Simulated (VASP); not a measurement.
# SnH2 (P31m) in VASP: single point with PBE

Aim: the single point of SnH2 with PBE.

Program: VASP 6.6.1. These are calculated values, not measurements. Logs are shortened: lines on timing, memory, paths and dates and some standing lists are left out, and cuts for length are marked.

## (1) The cell of the first run

The typed cell holds 6 atoms: a = 5.270 Å, b = 5.270 Å, c = 4.718 Å, α = 90.00°, β = 90.00°, γ = 120.00°.

## (2) Single point, PBE

Input file INCAR:

```
SYSTEM = SnH2
PREC = Accurate
ENCUT = 500
EDIFF = 1E-6
ISMEAR = 0
SIGMA = 0.15
LREAL = .False.
LASPH = .True.
NELM = 120
ALGO = Normal
ISIF = 2
LWAVE = .False.
LCHARG = .False.
GGA = PE
NBANDS = 25
GGA_COMPAT = .False.
```

Input file KPOINTS:

```
regular mesh
0
Gamma
  3 3 3
  0 0 0
```

Input file POSCAR:

```
SnH2
1.0
    5.2702835840     -0.0000000030      0.0000000000
   -2.6351417894      4.5641994704      0.0000000000
    0.0000000000      0.0000000000      4.7180171808
Sn H
2 4
Direct
    0.3333333333      0.6666666667      1.0237569210
    0.6666666667      0.3333333333      1.0237569210
    0.4994739553      0.0000000000      0.7471486875
    0.0000000000      0.4994739553      0.7471486875
    0.5005260447      0.5005260447      0.7471486875
    0.0000000000      0.0000000000      0.0721741757
```

Potentials or basis: VASP PAW PBE potentials, release 64 (Sn_d, H).

Launch:

```sh
> cat potpaw_PBE.64/Sn_d/POTCAR potpaw_PBE.64/H/POTCAR > POTCAR
> mpirun -np 1 vasp_std > vasp.out
```

OUTCAR:

```text
SYSTEM = SnH2
   PREC = Accurate
   ENCUT = 500
   EDIFF = 1E-6
   ISMEAR = 0
   LREAL = .False.
   LASPH = .True.
   NELM = 120
   ISIF = 2
   GGA = PE

 ion  position               nearest neighbor table
   1  0.333  0.667  0.024-   4 2.00   3 2.00   5 2.00   2 3.04   2 3.04   2 3.04
   2  0.667  0.333  0.024-   4 2.00   3 2.00   5 2.00   1 3.04   1 3.04   1 3.04
   3  0.499  0.000  0.747-   1 2.00   2 2.00
   4  0.000  0.499  0.747-   2 2.00   1 2.00
   5  0.501  0.501  0.747-   1 2.00   2 2.00
   6  0.000  0.000  0.072-

  LATTYP: Found a hexagonal cell.
 ALAT       =     5.2702835840
 C/A-ratio  =     0.8952112549

  Lattice vectors:

 A1 = (   5.2702835840,  -0.0000000030,   0.0000000000)
 A2 = (  -2.6351417894,   4.5641994704,   0.0000000000)
 A3 = (   0.0000000000,   0.0000000000,   4.7180171808)

Analysis of symmetry for initial positions (statically):
=====================================================================
 Subroutine PRICEL returns:
 Original cell was already a primitive cell.

 Routine SETGRP: Setting up the symmetry group for a
 hexagonal supercell.

 Subroutine GETGRP returns: Found  6 space group operations
 (whereof  6 operations were pure point group operations)
 out of a pool of 24 trial point group operations.

The static configuration has the point symmetry C_3v.

Analysis of symmetry for dynamics (positions and initial velocities):
=====================================================================
 Subroutine PRICEL returns:
 Original cell was already a primitive cell.

 Routine SETGRP: Setting up the symmetry group for a
 hexagonal supercell.

 Subroutine GETGRP returns: Found  6 space group operations
 (whereof  6 operations were pure point group operations)
 out of a pool of 24 trial point group operations.

The dynamic configuration has the point symmetry C_3v.

 Subroutine INISYM returns: Found  6 space group operations
 (whereof  6 operations are pure point group operations),
 and found     1 'primitive' translations

----------------------------------------------------------------------------------------

                                     Primitive cell

  volume of cell :     113.4901

  direct lattice vectors                    reciprocal lattice vectors
     5.270283584 -0.000000003  0.000000000     0.189743110  0.109548236  0.000000000
    -2.635141789  4.564199470  0.000000000     0.000000000  0.219096472  0.000000000
     0.000000000  0.000000000  4.718017181     0.000000000  0.000000000  0.211953446

  length of vectors
     5.270283584  5.270283584  4.718017181     0.219096472  0.219096472  0.211953446

  position of ions in fractional coordinates (direct lattice)
     0.333333333  0.666666667  0.023756921
     0.666666667  0.333333333  0.023756921
     0.499473955  0.000000000  0.747148688
     0.000000000  0.499473955  0.747148688
     0.500526045  0.500526045  0.747148688
     0.000000000  0.000000000  0.072174176

  ion indices of the primitive-cell ions
   primitive index   ion index
                 1           1
                 2           2
                 3           3
                 4           4
                 5           5
                 6           6

----------------------------------------------------------------------------------------

 KPOINTS: regular mesh

Automatic generation of k-mesh.
 Grid dimensions read from file:
 generate k-points for:    3    3    3

 Generating k-lattice:

  Cartesian coordinates                     Fractional coordinates (reciprocal lattice)
     0.063247703  0.036516079  0.000000000     0.333333333  0.000000000  0.000000000
     0.000000000  0.073032157  0.000000000     0.000000000  0.333333333  0.000000000
     0.000000000  0.000000000  0.070651149     0.000000000  0.000000000  0.333333333

  Length of vectors
     0.073032157  0.073032157  0.070651149

  Shift w.r.t. Gamma in fractional coordinates (k-lattice)
     0.000000000  0.000000000  0.000000000

 Subroutine IBZKPT returns following result:
 ===========================================

 Found      7 irreducible k-points:

 Following reciprocal coordinates:
            Coordinates               Weight
  0.000000  0.000000  0.000000      1.000000
  0.333333  0.000000  0.000000      6.000000
  0.333333  0.333333  0.000000      2.000000
  0.000000  0.000000  0.333333      2.000000
  0.333333  0.000000  0.333333     12.000000
  0.333333  0.333333  0.333333      2.000000
 -0.333333 -0.333333  0.333333      2.000000
   k-points           NKPTS =      7   k-points in BZ     NKDIM =      7   number of bands    NBANDS=     25
   number of dos      NEDOS =    301   number of ions     NIONS =      6
   total plane-waves  NPLWV =  57600
   dimension x,y,z NGX =    40 NGY =   40 NGZ =   36
   dimension x,y,z NGXF=    80 NGYF=   80 NGZF=   72
   ions per type =               2   4
   NGX,Y,Z   is equivalent  to a cutoff of  12.62, 12.62, 12.69 a.u.
   NGXF,Y,Z  is equivalent  to a cutoff of  25.24, 25.24, 25.37 a.u.
 SYSTEM =  SnH2
   PREC   = accura    normal or accurate (medium, high low for compatibility)
   ISTART =      0    job   : 0-new  1-cont  2-samecut
   ICHARG =      2    charge: 1-file 2-atom 10-const
   ISPIN  =      1    spin polarized calculation?
   LNONCOLLINEAR =      F non collinear calculations
   LSORBIT =      F    spin-orbit coupling
   LASPH  =      T    aspherical Exc in radial PAW
   ENCUT  =  500.0 eV  36.75 Ry    6.06 a.u.   9.61  9.61  8.60*2*pi/ulx,y,z
   NELM   =    120;   NELMIN=  2; NELMDL= -5     # of ELM steps
   EDIFF  = 0.1E-05   stopping-criterion for ELM
   LREAL  =      F    real-space projection
   EDIFFG = 0.1E-04   stopping-criterion for IOM
   NSW    =      0    number of steps for IOM
   IBRION =     -1    ionic relax: 0-MD 1-quasi-New 2-CG
   NFREE  =      0    steps in history (QN), initial steepest desc. (CG)
   ISIF   =      2    stress and relaxation
   ISYM   =      2    0-nonsym 1-usesym 2-fastsym
   POTIM  = 0.5000    time-step for ionic-motion
   TEBEG  =    0.0;   TEEND  =   0.0 temperature during run
   PSTRESS=    0.0 pullay stress
   NELECT =      32.0000    total number of electrons
   NUPDOWN=      -1.0000    fix difference up-down
   EMIN   =  10.00;   EMAX   =-10.00  energy-range for DOS
   EFERMI =   0.00;   METHOD = LEGACY
   ISMEAR =     0;   SIGMA  =   0.15  broadening in eV -4-tet -1-fermi 0-gaus
   EFERMI_NEDOS =   21; number of points for ismear=-14 and -15
   IALGO  =     38    algorithm
   IMIX   =      4    mixing-type and parameters
     AMIX     =   0.40;   BMIX     =  1.00
     AMIX_MAG =   1.60;   BMIX_MAG =  1.00
  volume/ion in A,a.u.               =      18.92       127.64
  Fermi-wavevector in a.u.,A,eV,Ry     =   1.073508  2.028637 15.679630  1.152420
  Thomas-Fermi vector in A             =   2.209310
   LORBIT       =      0    0 simple, 1 ext, 2 COOP (PROOUT), +10 PAW based schemes
   GGA     = PE    functional components
   LHFCALC =     F    Hartree Fock is set to
   AEXX    =    0.0000 exact exchange contribution
   IVDW    =     0    specifies the selected vdW correction
   LEPSILON=     F    determine dielectric tensor
   LRPA    =     F    only Hartree local field effects (RPA)
 non-spin polarized calculation
 Gauss-broadening in eV      SIGMA  =   0.15
  energy-cutoff  :      500.00
  volume of cell :      113.49
 maximum number of plane-waves:      2892
 NGX is ok and might be reduce to    40
   NGX = 19   NGY = 19   NGZ = 17

 number of electron      32.0000001 magnetization

 Free energy of the ion-electron system (eV)
  ---------------------------------------------------
  ext. energy  EPLUGINS =         0.00000000
  ---------------------------------------------------
  free energy    TOTEN  =       -17.53167991 eV

  energy without entropy =      -17.53167991  energy(sigma->0) =      -17.53167991

 E-fermi :   2.3770     XC(G=0):  -7.6543

 val. band max:        1.6882964668   @ k =   0.0000   0.0000   0.3333
 cond. band min:       3.1470266903   @ k =   0.3333   0.0000   0.3333
 fundamental gap:      1.4587302235
 Fermi energy:         2.3770204072

 k-point     1 :       0.0000    0.0000    0.0000
  band No.  band energies     occupation
      1     -19.7382      2.00000
      2     -19.7382      2.00000
      3     -19.6212      2.00000
      4     -19.6212      2.00000
      5     -19.6133      2.00000
      6     -19.6048      2.00000
[... 17 lines left out ...]
     24      11.2632      0.00000
     25      11.6493      0.00000

 k-point     2 :       0.3333    0.0000    0.0000
  band No.  band energies     occupation
      1     -19.7832      2.00000
      2     -19.7653      2.00000
      3     -19.6515      2.00000
      4     -19.6282      2.00000
      5     -19.6051      2.00000
      6     -19.5539      2.00000
[... 17 lines left out ...]
     24       9.7626      0.00000
     25      10.3236      0.00000

 k-point     3 :       0.3333    0.3333    0.0000
  band No.  band energies     occupation
      1     -19.8238      2.00000
      2     -19.7085      2.00000
      3     -19.7085      2.00000
      4     -19.6341      2.00000
      5     -19.5723      2.00000
      6     -19.5723      2.00000
[... 17 lines left out ...]
     24       8.9584      0.00000
     25      10.1109      0.00000

 k-point     4 :       0.0000    0.0000    0.3333
  band No.  band energies     occupation
      1     -19.7382      2.00000
      2     -19.7382      2.00000
      3     -19.6223      2.00000
      4     -19.6223      2.00000
      5     -19.6107      2.00000
      6     -19.6047      2.00000
[... 17 lines left out ...]
     24       9.6557      0.00000
     25       9.9499      0.00000

 k-point     5 :       0.3333    0.0000    0.3333
  band No.  band energies     occupation
      1     -19.7831      2.00000
      2     -19.7652      2.00000
      3     -19.6507      2.00000
      4     -19.6294      2.00000
      5     -19.6061      2.00000
      6     -19.5539      2.00000
[... 17 lines left out ...]
     24      10.2035      0.00000
     25      11.0687      0.00000

 k-point     6 :       0.3333    0.3333    0.3333
  band No.  band energies     occupation
      1     -19.8237      2.00000
      2     -19.7082      2.00000
      3     -19.7082      2.00000
      4     -19.6354      2.00000
      5     -19.5731      2.00000
      6     -19.5731      2.00000
[... 17 lines left out ...]
     24      10.3360      0.00000
     25      10.3360      0.00000

 k-point     7 :      -0.3333   -0.3333    0.3333
  band No.  band energies     occupation
      1     -19.8237      2.00000
      2     -19.7082      2.00000
      3     -19.7082      2.00000
      4     -19.6354      2.00000
      5     -19.5731      2.00000
      6     -19.5731      2.00000
[... 17 lines left out ...]
     24      10.3322      0.00000
     25      10.3322      0.00000

------------------------ aborting loop because EDIFF is reached ----------------------------------------

  FORCE on cell =-STRESS in cart. coord.  units (eV):
  Direction    XX          YY          ZZ          XY          YZ          ZX
  --------------------------------------------------------------------------------------
  -------------------------------------------------------------------------------------
  Total       -0.0269776     -0.0269776      0.2464716     -0.0000000      0.0000000      0.0000000
  in kB       -0.3808521     -0.3808521      3.4795194     -0.0000000      0.0000000      0.0000000
  external PRESSURE =       0.9059384 kB  Pullay stress =       0.0000000 kB

 VOLUME and BASIS-vectors are now :
 -----------------------------------------------------------------------------
  energy-cutoff  :      500.00
  volume of cell :      113.49
      direct lattice vectors                 reciprocal lattice vectors
     5.270283584 -0.000000003  0.000000000     0.189743110  0.109548236  0.000000000
    -2.635141789  4.564199470  0.000000000     0.000000000  0.219096472  0.000000000
     0.000000000  0.000000000  4.718017181     0.000000000  0.000000000  0.211953446

 POSITION                                       TOTAL-FORCE (eV/Angst)
 -----------------------------------------------------------------------------------
      0.00000      3.04280      0.11209         0.000000      0.000000     -0.010298
      2.63514      1.52140      0.11209         0.000000      0.000000     -0.010298
      2.63237     -0.00000      3.52506         0.001533     -0.000000      0.005385
     -1.31618      2.27970      3.52506        -0.000766      0.001327      0.005385
      1.31896      2.28450      3.52506        -0.000766     -0.001327      0.005385
      0.00000      0.00000      0.34052         0.000000      0.000000      0.004440
 -----------------------------------------------------------------------------------
    total drift:                                0.000000      0.000000     -0.000590

  FREE ENERGIE OF THE ION-ELECTRON SYSTEM (eV)
  ---------------------------------------------------
  free  energy   TOTEN  =       -17.5316799116 eV

  energy  without entropy=      -17.5316799116  energy(sigma->0) =      -17.53167991
```

Run time: 43 s. Hardware: 1 thread of Intel Xeon 8259CL, shared host; peak memory 0.23 GiB.

Results:

```yaml
Free_energy: -17.5317 eV
Pressure: 0.1 GPa
Largest_force: 0.010 eV/Å
Band_gap_on_the_k_mesh: 1.46 eV, indirect (least direct gap 2.13 eV)
```

Forces on the atoms (eV/Å):
```
Sn   0.000  0.000 -0.010
Sn   0.000  0.000 -0.010
H    0.002  0.000  0.005
H   -0.001  0.001  0.005
H   -0.001 -0.001  0.005
H    0.000  0.000  0.004
```

Caveat: the k points lie up to 0.46 Å⁻¹ apart; spin-orbit coupling is left out, which moves the levels of the heavy elements.
